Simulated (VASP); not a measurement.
The system is V.

```xyz
1
Lattice="-1.5144 1.5144 1.5144 1.5144 -1.5144 1.5144 1.5144 1.5144 -1.5144" Properties=species:S:1:pos:R:3 pbc="T T T"
V     0.0000    0.0000    0.0000
```

| Item | Value |
| --- | --- |
| Program | VASP 6.6.1 |
| Task | relaxation of cell and atoms |
| Functional | PBEsol |
| Potentials or basis | VASP PAW PBE potentials, release 64 (V_sv) |
| Cutoff | 600 eV |
| k mesh | 12 × 12 × 12 |
| Occupations | fermi-dirac, width 0.05 eV |
| Spin | collinear spin, ferromagnetic start |
| Starting moments | [2.0] μB |

At the start: pressure -11.9 GPa; volume 13.89 Å³/atom.

Q: Where does the relaxation end?

A: Over 4 steps the energy falls by 37.1 meV/atom and the volume is 12.94 Å³/atom (-6.8 %); space group Im-3m (No. 229, to 0.1 Å) before and after; moment 0.00 μB per cell.

The path:
```tsv
step	energy change (eV)	largest force (eV/Å)	pressure (GPa)	volume (Å³)
1	0.0000	0.0000	-11.93	13.89
2	0.0187	0.0000	18.58	11.91
3	-0.0371	0.0000	-0.22	12.96
4	-0.0371	0.0000	0.06	12.94
```

Final structure:
```yaml
crystal:
  lattice:
    - [-1.47905, 1.47905, 1.47905]
    - [1.47905, -1.47905, 1.47905]
    - [1.47905, 1.47905, -1.47905]
  atoms:
    - { symbol: V, position: [0.00000, 0.00000, 0.00000] }
```

Caveat: the moments typed at the start vanished in this run; the PAW data sets were made with another functional, which shifts forces and pressure a little.

The PBEsol cell relaxation behind this needed 27 s on one MPI rank of Intel Xeon 6975P-C (Granite Rapids). Launch command: `mpirun -np 1 vasp_std > vasp.out`. The host was shared, so the time is rough.
